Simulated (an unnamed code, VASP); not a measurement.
**Hf2Si in VASP and in the unnamed code**

The input POSCAR:

```
Hf2Si
1.0
   -3.2558375624      3.2671089426      2.5817996185
    3.2696721442     -3.3036578502      2.6456923626
    3.2288684760      3.2766887639     -2.6281483337
Hf Si
4 2
Direct
    0.8375838124      0.6477639333      0.5011960718
    0.3444512279      0.8354640466      0.1810520348
    0.1611596586      0.3447014338      0.4963448871
    0.6450144328      0.1585558437      0.8048570565
    0.7609973863      0.7628270325      0.0135526970
    0.2570214359      0.2521287571     -0.0085572422
```

The input INCAR.step1:

```
ALGO = Normal ; EDIFF = 1E-4
ENCUT = 520 ; GGA = PE
ISMEAR = 0 ; LASPH = True
LCHARG = False ; LREAL = False
LWAVE = True ; NBANDS = 33
NELM = 100 ; PREC = Accurate
SIGMA = 0.1
```

File INCAR.step2:

```
ALGO = Normal ; EDIFF = 1E-7
ENCUT = 520 ; ISIF = 2
ISMEAR = 0 ; ISTART = 1
LASPH = True ; LCHARG = False
LMIXTAU = True ; LREAL = False
LWAVE = False ; METAGGA = R2SCAN
NBANDS = 33 ; NELM = 100
PREC = Accurate ; SIGMA = 0.1
```

KPOINTS

```
k-points
0
Gamma
  1 1 1
```

Input for the unnamed code:

```yaml
crystal:
  lattice:
    - [-3.2558375624, 3.2671089426, 2.5817996185]
    - [3.2696721442, -3.3036578502, 2.6456923626]
    - [3.228868476, 3.2766887639, -2.6281483337]
  atoms:
    - { symbol: Hf, position: [0.8375838124, 0.6477639333, 0.5011960718] }
    - { symbol: Hf, position: [0.3444512279, 0.8354640466, 0.1810520348] }
    - { symbol: Hf, position: [0.1611596586, 0.3447014338, 0.4963448871] }
    - { symbol: Hf, position: [0.6450144328, 0.1585558437, 0.8048570565] }
    - { symbol: Si, position: [0.7609973863, 0.7628270325, 0.013552697] }
    - { symbol: Si, position: [0.2570214359, 0.2521287571, -0.0085572422] }
basis:
  ecutwfc: 500
kpoints:
  mp_grid: { grid: [1, 1, 1] }
hamiltonian:
  xc: r2scan
scf:
  occupations: { method: gaussian, width: 0.1 }
output:
  forces: true
  stress: true
  eigenvalues: true
```

Change from the starting cell: kmesh displaced: [1, 1, 1] Gamma-centred.

Alike in both runs: task single point; functional r2SCAN; k mesh 1 × 1 × 1; occupations gaussian, width 0.1 eV; no spin polarisation.

|  | VASP | unnamed code |
| --- | --- | --- |
| version | VASP 6.6.1 | unnamed code |
| potentials or method | VASP PAW PBE potentials, release 64 (Hf_pv, Si), cutoff 520 eV | scalar-relativistic, plane waves, PAW |
| valence electrons in the cell | 48 | 112 |

VASP gave:

```
gap on the k mesh at the Fermi level (eV)                     : 2.73
least direct gap on the mesh (eV)                             : 2.73
pressure (GPa)                                                : -1.1
traceless stress, the component that is largest in VASP (GPa) : 3.58
rms of the force components (eV/Å)                            : 0.901
```

Task: What did the unnamed code give for the same quantities?

Result: gap on the k mesh at the Fermi level (eV): 2.74; least direct gap on the mesh (eV): 2.74; pressure (GPa): -0.6; traceless stress, the component that is largest in VASP (GPa): 3.59; rms of the force components (eV/Å): 0.908.

VASP's potentials were made for PBE, not for r2SCAN. Atom by atom the forces differ by 0.008 eV/Å (rms over components). VASP's potentials hold 48 valence electrons a cell and the unnamed code's 112, so a difference there can come from the potentials and not from the codes.

The k mesh is coarse, so the values compare programs but aren't converged. Neither program's run includes spin-orbit coupling.

How long it took:

- unnamed code: 13 s of wall time on 1 thread of a virtual AMD Turin (Zen 5), started by `dft run input.yaml --threads 1 --pin off --max-ram 2560MiB --backend cpu --events-out ev --progress --plain --runs-dir out`.

Each time is that of a single run on a shared host, so it is rough. A time includes anything else that the run computed. The unnamed code was a development build.
